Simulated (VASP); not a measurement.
# Nb3WC4 (P-43m) in VASP: a series of runs, part 2 of 2

VASP 6.6.1.

### Step 3. Single point, PBE

Contents of INCAR:

```
  ALGO = Normal
  EDIFF = 1E-6
  ENCUT = 600
  GGA = PE
  GGA_COMPAT = False
  ISIF = 2
  ISMEAR = 0
  LASPH = True
  LCHARG = False
  LREAL = False
  LWAVE = False
  NBANDS = 44
  NELM = 120
  PREC = Accurate
  SIGMA = 0.2
```

Contents of KPOINTS:

```
k-points
0
Gamma
  3 3 3
```

Contents of POSCAR:

```
Nb3WC4
1.0
    5.3426374756      0.0000000000      0.0000000000
    0.0000000000      5.3426374756      0.0000000000
    0.0000000000      0.0000000000      5.3426374756
Nb W C
3 1 4
Direct
    0.0000000000      0.5000000000      0.5000000000
    0.5000000000      0.0000000000      0.5000000000
    0.5000000000      0.5000000000      0.0000000000
    0.5000000000      0.5000000000      0.5000000000
    0.2827372466      0.2827372466      0.2827372466
    0.2827372466      0.7172627534      0.7172627534
    0.7172627534      0.7172627534      0.2827372466
    0.7172627534      0.2827372466      0.7172627534
```

Potentials or basis: VASP PAW PBE potentials, release 64 (Nb_sv, W_sv, C).

Command:

```bash
$ cat potpaw_PBE.64/Nb_sv/POTCAR potpaw_PBE.64/W_sv/POTCAR potpaw_PBE.64/C/POTCAR > POTCAR
$ mpirun -np 1 vasp_std > vasp.out
```

OUTCAR:

```text
EDIFF = 1E-6
   ENCUT = 600
   GGA = PE
   ISIF = 2
   ISMEAR = 0
   LASPH = True
   LREAL = False
   NELM = 120
   PREC = Accurate

 ion  position               nearest neighbor table
   1  0.000  0.500  0.500-   5 2.23   6 2.23   7 2.23   8 2.23   4 2.67   4 2.67
   2  0.500  0.000  0.500-   5 2.23   6 2.23   7 2.23   8 2.23   4 2.67   4 2.67
   3  0.500  0.500  0.000-   5 2.23   6 2.23   7 2.23   8 2.23   4 2.67   4 2.67
   4  0.500  0.500  0.500-   5 2.01   6 2.01   7 2.01   8 2.01   2 2.67   3 2.67   1 2.67   3 2.67
                             2 2.67   1 2.67
   5  0.283  0.283  0.283-   4 2.01   2 2.23   3 2.23   1 2.23
   6  0.283  0.717  0.717-   4 2.01   2 2.23   3 2.23   1 2.23
   7  0.717  0.717  0.283-   4 2.01   2 2.23   3 2.23   1 2.23
   8  0.717  0.283  0.717-   4 2.01   2 2.23   3 2.23   1 2.23

  LATTYP: Found a simple cubic cell.
 ALAT       =     5.3426374756

  Lattice vectors:

 A1 = (   5.3426374756,   0.0000000000,   0.0000000000)
 A2 = (   0.0000000000,   5.3426374756,   0.0000000000)
 A3 = (   0.0000000000,   0.0000000000,   5.3426374756)

Analysis of symmetry for initial positions (statically):
=====================================================================
 Subroutine PRICEL returns:
 Original cell was already a primitive cell.

 Routine SETGRP: Setting up the symmetry group for a
 simple cubic supercell.

 Subroutine GETGRP returns: Found 24 space group operations
 (whereof 24 operations were pure point group operations)
 out of a pool of 48 trial point group operations.

The static configuration has the point symmetry T_d .

Analysis of symmetry for dynamics (positions and initial velocities):
=====================================================================
 Subroutine PRICEL returns:
 Original cell was already a primitive cell.

 Routine SETGRP: Setting up the symmetry group for a
 simple cubic supercell.

 Subroutine GETGRP returns: Found 24 space group operations
 (whereof 24 operations were pure point group operations)
 out of a pool of 48 trial point group operations.

The dynamic configuration has the point symmetry T_d .

 Subroutine INISYM returns: Found 24 space group operations
 (whereof 24 operations are pure point group operations),
 and found     1 'primitive' translations

----------------------------------------------------------------------------------------

                                     Primitive cell

  volume of cell :     152.4990

  direct lattice vectors                    reciprocal lattice vectors
     5.342637476  0.000000000  0.000000000     0.187173471  0.000000000  0.000000000
     0.000000000  5.342637476  0.000000000     0.000000000  0.187173471  0.000000000
     0.000000000  0.000000000  5.342637476     0.000000000  0.000000000  0.187173471

  length of vectors
     5.342637476  5.342637476  5.342637476     0.187173471  0.187173471  0.187173471

  position of ions in fractional coordinates (direct lattice)
     0.000000000  0.500000000  0.500000000
     0.500000000  0.000000000  0.500000000
     0.500000000  0.500000000  0.000000000
[... 40 lines left out ...]

 Found      4 irreducible k-points:

 Following reciprocal coordinates:
            Coordinates               Weight
  0.000000  0.000000  0.000000      1.000000
  0.333333  0.000000  0.000000      6.000000
  0.333333  0.333333  0.000000     12.000000
  0.333333  0.333333  0.333333      8.000000
   k-points           NKPTS =      4   k-points in BZ     NKDIM =      4   number of bands    NBANDS=     44
   number of dos      NEDOS =    301   number of ions     NIONS =      8
   total plane-waves  NPLWV = 110592
   dimension x,y,z NGX =    48 NGY =   48 NGZ =   48
   dimension x,y,z NGXF=    96 NGYF=   96 NGZF=   96
   ions per type =               3   1   4
   NGX,Y,Z   is equivalent  to a cutoff of  14.94, 14.94, 14.94 a.u.
   NGXF,Y,Z  is equivalent  to a cutoff of  29.87, 29.87, 29.87 a.u.
 SYSTEM =  unknown system
   PREC   = accura    normal or accurate (medium, high low for compatibility)
   ISTART =      0    job   : 0-new  1-cont  2-samecut
   ICHARG =      2    charge: 1-file 2-atom 10-const
   ISPIN  =      1    spin polarized calculation?
   LNONCOLLINEAR =      F non collinear calculations
   LSORBIT =      F    spin-orbit coupling
   LASPH  =      T    aspherical Exc in radial PAW
   ENCUT  =  600.0 eV  44.10 Ry    6.64 a.u.  10.67 10.67 10.67*2*pi/ulx,y,z
   NELM   =    120;   NELMIN=  2; NELMDL= -5     # of ELM steps
   EDIFF  = 0.1E-05   stopping-criterion for ELM
   LREAL  =      F    real-space projection
   EDIFFG = 0.1E-04   stopping-criterion for IOM
   NSW    =      0    number of steps for IOM
   IBRION =     -1    ionic relax: 0-MD 1-quasi-New 2-CG
   NFREE  =      0    steps in history (QN), initial steepest desc. (CG)
   ISIF   =      2    stress and relaxation
   ISYM   =      2    0-nonsym 1-usesym 2-fastsym
   POTIM  = 0.5000    time-step for ionic-motion
   TEBEG  =    0.0;   TEEND  =   0.0 temperature during run
   PSTRESS=    0.0 pullay stress
   NELECT =      69.0000    total number of electrons
   NUPDOWN=      -1.0000    fix difference up-down
   EMIN   =  10.00;   EMAX   =-10.00  energy-range for DOS
   EFERMI =   0.00;   METHOD = LEGACY
   ISMEAR =     0;   SIGMA  =   0.20  broadening in eV -4-tet -1-fermi 0-gaus
   EFERMI_NEDOS =   21; number of points for ismear=-14 and -15
   IALGO  =     38    algorithm
   IMIX   =      4    mixing-type and parameters
     AMIX     =   0.40;   BMIX     =  1.00
     AMIX_MAG =   1.60;   BMIX_MAG =  1.00
  volume/ion in A,a.u.               =      19.06       128.64
  Fermi-wavevector in a.u.,A,eV,Ry     =   1.256808  2.375022 21.491294  1.579566
  Thomas-Fermi vector in A             =   2.390498
   LORBIT       =      0    0 simple, 1 ext, 2 COOP (PROOUT), +10 PAW based schemes
   GGA     = PE    functional components
   LHFCALC =     F    Hartree Fock is set to
   AEXX    =    0.0000 exact exchange contribution
   IVDW    =     0    specifies the selected vdW correction
   LEPSILON=     F    determine dielectric tensor
   LRPA    =     F    only Hartree local field effects (RPA)
 non-spin polarized calculation
 Gauss-broadening in eV      SIGMA  =   0.20
  energy-cutoff  :      600.00
  volume of cell :      152.50
 maximum number of plane-waves:      5106
 NGX is ok and might be reduce to    48
   NGX = 21   NGY = 21   NGZ = 21

 number of electron      69.0000007 magnetization

 Free energy of the ion-electron system (eV)
  ---------------------------------------------------
  ext. energy  EPLUGINS =         0.00000000
  ---------------------------------------------------
  free energy    TOTEN  =       -72.16695104 eV

  energy without entropy =      -72.04186263  energy(sigma->0) =      -72.10440683

 E-fermi :   4.6207     XC(G=0):  -9.6700

 val. band max:        4.5676691365   @ k =   0.3333   0.3333   0.0000
 cond. band min:       4.6637027598   @ k =   0.3333   0.0000   0.0000
 fundamental gap:      0.0960336233
 Fermi energy:         4.6206890911

 k-point     1 :       0.0000    0.0000    0.0000
  band No.  band energies     occupation
      1     -68.3882      2.00000
      2     -50.7032      2.00000
      3     -50.6948      2.00000
      4     -50.6948      2.00000
      5     -32.9943      2.00000
      6     -32.9943      2.00000
[... 177 lines left out ...]
     43       6.8164      0.00000
     44       8.0484      0.00000

------------------------ aborting loop because EDIFF is reached ----------------------------------------

  FORCE on cell =-STRESS in cart. coord.  units (eV):
  Direction    XX          YY          ZZ          XY          YZ          ZX
  --------------------------------------------------------------------------------------
  -------------------------------------------------------------------------------------
  Total        0.6149254      0.6149254      0.6149254     -0.0000000     -0.0000000      0.0000000
  in kB        6.4604963      6.4604963      6.4604963     -0.0000000     -0.0000000      0.0000000
  external PRESSURE =       6.4604963 kB  Pullay stress =       0.0000000 kB

 VOLUME and BASIS-vectors are now :
 -----------------------------------------------------------------------------
  energy-cutoff  :      600.00
  volume of cell :      152.50
      direct lattice vectors                 reciprocal lattice vectors
     5.342637476  0.000000000  0.000000000     0.187173471  0.000000000  0.000000000
     0.000000000  5.342637476  0.000000000     0.000000000  0.187173471  0.000000000
     0.000000000  0.000000000  5.342637476     0.000000000  0.000000000  0.187173471

 POSITION                                       TOTAL-FORCE (eV/Angst)
 -----------------------------------------------------------------------------------
      0.00000      2.67132      2.67132        -0.000000     -0.000000      0.000000
      2.67132      0.00000      2.67132        -0.000000      0.000000     -0.000000
      2.67132      2.67132      0.00000        -0.000000     -0.000000     -0.000000
      2.67132      2.67132      2.67132        -0.000000      0.000000      0.000000
      1.51056      1.51056      1.51056        -0.060663     -0.060663     -0.060663
      1.51056      3.83207      3.83207        -0.060663      0.060663      0.060663
      3.83207      3.83207      1.51056         0.060663      0.060663     -0.060663
      3.83207      1.51056      3.83207         0.060663     -0.060663      0.060663
 -----------------------------------------------------------------------------------
    total drift:                               -0.000000     -0.000000     -0.000000

  FREE ENERGIE OF THE ION-ELECTRON SYSTEM (eV)
  ---------------------------------------------------
  free  energy   TOTEN  =       -72.1669510374 eV

  energy  without entropy=      -72.0418626316  energy(sigma->0) =      -72.10440683
```

Wall time 1.8 min (1 thread of AMD EPYC 7R13, shared host); peak memory 0.3 GiB.

What came out:

```yaml
Free_energy: -72.1670 eV
Pressure: 0.6 GPa
Largest_force: 0.105 eV/Å
Band_gap_on_the_k_mesh: zero (an odd number of electrons rules out a gap without spin polarisation)
```

Forces on the atoms (eV/Å):
```
Nb   0.000  0.000  0.000
Nb   0.000  0.000  0.000
Nb   0.000  0.000  0.000
W    0.000  0.000  0.000
C   -0.061 -0.061 -0.061
C   -0.061  0.061  0.061
C    0.061  0.061 -0.061
C    0.061 -0.061  0.061
```

Levels at points of the mesh, in eV from the Fermi level:
```csv
k point,band 30,band 31,band 32,band 33,band 34,band 35,band 36,band 37,band 38,band 39
"(0.00, 0.00, 0.00)",-1.55,-1.55,-0.64,-0.64,-0.64,0.13,0.13,0.13,1.78,1.96
```

Caveat: the k points lie up to 0.39 Å⁻¹ apart, too coarse for converged energies and pressures of a metal; spin-orbit coupling is left out, which moves the levels of the heavy elements.
